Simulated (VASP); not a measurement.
Here is a VASP 6.6.1 calculation.

Contents of INCAR:

```
SYSTEM = WS2
  PREC = Accurate
  ENCUT = 400
  EDIFF = 1E-6
  ISMEAR = 0
  SIGMA = 0.03
  LREAL = .False.
  LASPH = .True.
  NELM = 120
  ALGO = Normal
  ISIF = 2
  LWAVE = .False.
  LCHARG = .False.
  LDIPOL = .True.
  IDIPOL = 3
  DIPOL = 0.5 0.5 0.285
  GGA = PS
  IVDW = 12
  NBANDS = 20
  GGA_COMPAT = .False.
  NELMDL = -8
```

File KPOINTS:

```
Automatic mesh
0
Gamma
  12 12 1
  0 0 0
```

File POSCAR:

```
WS2
1.0
    3.1238471054      0.0000000000      0.0000000000
   -1.5619235527      2.7053309508      0.0000000000
    0.0000000000      0.0000000000     30.0800000023
S W
2 1
Direct
    0.6666666667      0.3333333333      0.2326289507
    0.6666666667      0.3333333333      0.3371848791
    0.3333333333      0.6666666667      0.2849069149
```

Potentials or basis: VASP PAW PBE potentials, release 64 (S, W_sv).

Launch:

```bash
$ cat potpaw_PBE.64/S/POTCAR potpaw_PBE.64/W_sv/POTCAR > POTCAR
$ mpirun -np 1 vasp_std > vasp.out
```

(1) What does it give for the band gap on the k mesh?

(2) Predict the dispersion energy per atom.

Results:

(1) 1.99 eV (least direct gap 2.04 eV).

(2) -0.252 eV.

Caveat: spin-orbit coupling is left out, which moves the levels of the heavy elements.

The PBEsol+D3(BJ) single point behind this (3 atoms in its input) took 1.8 min on one MPI rank of Intel Xeon 8481C. The host was shared with other jobs.
